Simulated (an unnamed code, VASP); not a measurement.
**Two plane-wave programs on PbS**

The input POSCAR:

```
PbS
1.0
    0.0000000000      2.9853913009      2.9853913009
    2.9853913009      0.0000000000      2.9853913009
    2.9853913009      2.9853913009      0.0000000000
Pb S
1 1
Direct
    0.0000000000      0.0000000000      0.0000000000
    0.5000000000      0.5000000000      0.5000000000
```

INCAR.step1

```
ALGO = Normal
EDIFF = 1E-5
ENCUT = 520
GGA = PE
ISIF = 2
ISMEAR = -1
LASPH = True
LCHARG = False
LREAL = False
LWAVE = True
NBANDS = 17
NELM = 100
PREC = Accurate
SIGMA = 0.05
```

The input INCAR.step2:

```
ALGO = Normal
EDIFF = 1E-6
ENCUT = 520
GGA = PE
HFSCREEN = 0.2079
ISIF = 2
ISMEAR = -1
ISTART = 1
LASPH = True
LCHARG = False
LHFCALC = True
LREAL = False
LWAVE = False
NBANDS = 17
NELM = 100
PREC = Accurate
PRECFOCK = Normal
SIGMA = 0.05
```

The input KPOINTS:

```
k-points
0
Gamma
  4 4 4
```

File input.yaml:

```yaml
crystal:
  lattice:
    - [0.0, 2.9853913009, 2.9853913009]
    - [2.9853913009, 0.0, 2.9853913009]
    - [2.9853913009, 2.9853913009, 0.0]
  atoms:
    - { symbol: Pb, position: [0.0, 0.0, 0.0] }
    - { symbol: S, position: [0.5, 0.5, 0.5] }
hamiltonian:
  xc: hse06
  pseudopotentials: { kind: paw }
kpoints:
  mp_grid: { grid: [4, 4, 4] }
scf:
  occupations: { method: fermi_dirac, width: 0.05 }
output:
  forces: true
  stress: true
  eigenvalues: true
```

Alike in both runs: task single point; functional HSE06; k mesh 4 × 4 × 4; occupations fermi-dirac, width 0.05 eV; no spin polarisation.

```csv
,VASP,unnamed code
version,VASP 6.6.1,unnamed code
potentials or method,"VASP PAW PBE potentials, release 64 (Pb_d, S)",unnamed-code PAW
plane-wave cutoff (eV),520,420
valence electrons in the cell,20,20
```

```csv
,VASP,unnamed code,unnamed code less VASP
gap on the k mesh at the Fermi level (eV),0.88,0.88,-0.007
least direct gap on the mesh (eV),0.88,0.88,-0.007
pressure (GPa),-0.1,0.0,+0.11
```

With one functional, cell and mesh, what is left measures potentials, basis and numerics.

The k mesh is coarse, so the values compare programs but aren't converged. Neither program's run includes spin-orbit coupling.

Cost of the runs:

|  | VASP | unnamed code |
| --- | --- | --- |
| wall time | not given | 9.2 s |
| run on | 1 core | 2 threads |
| processor | AMD EPYC 9R45 (Zen 5) | Arm Neoverse V1 |
| launch command | `mpirun -np 1 vasp_std > vasp.out` | `dft run input.yaml --threads 2 --pin off --max-ram 5632MiB --backend cpu --events-out ev --progress --plain --runs-dir out` |

Each run was timed once on a host shared with other jobs, which can slow it. A time includes anything else that the run computed. The unnamed code was a development build.
